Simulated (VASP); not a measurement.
Write the native input for VASP 6.6.1 that does the following.

* Task: single point
* Functional: PBE
* Potentials or basis: VASP PAW PBE potentials, release 64 (Ba_sv, O)
* Cutoff: 600 eV
* k mesh: 5 × 5 × 5
* Occupations: gaussian, width 0.01 eV
* Spin: no spin polarisation
* Dipole correction: no
* Further INCAR settings: ALGO = Normal; EDIFF = 1e-06; NBANDS = 15

The structure of BaO lies in POSCAR:

```
BaO
1.0
    0.0000000000      2.7500000000      2.7500000000
    2.7500000000      0.0000000000      2.7500000000
    2.7500000000      2.7500000000      0.0000000000
Ba O
1 1
Direct
    0.0000000000      0.0000000000      0.0000000000
    0.5000000000      0.5000000000      0.5000000000
```

The input as run:

INCAR

```
SYSTEM = BaO
  PREC = Accurate
  ENCUT = 600
  EDIFF = 1E-6
  ISMEAR = 0
  SIGMA = 0.01
  LREAL = .FALSE.
  LASPH = .TRUE.
  NELM = 120
  ALGO = Normal
  ISIF = 2
  LWAVE = .FALSE.
  LCHARG = .FALSE.
  GGA = PE
  NBANDS = 15
  GGA_COMPAT = .FALSE.
```

KPOINTS

```
Automatic mesh
0
G
  5 5 5
  0 0 0
```

Potentials or basis: VASP PAW PBE potentials, release 64 (Ba_sv, O).

Launch:

```console
$ cat potpaw_PBE.64/Ba_sv/POTCAR potpaw_PBE.64/O/POTCAR > POTCAR
$ mpirun -np 1 vasp_std > vasp.out
```

Results of the run:

```yaml
Pressure: 4.8 GPa
Band_gap_on_the_k_mesh: 2.17 eV, indirect (least direct gap 2.31 eV)
```

Caveat: spin-orbit coupling is left out, which moves the levels of the heavy elements.

Run time: 4.8 s on 1 thread of Intel(R) Xeon(R) 6975P-C (Granite Rapids) (shared host), peak memory 0.17 GiB.
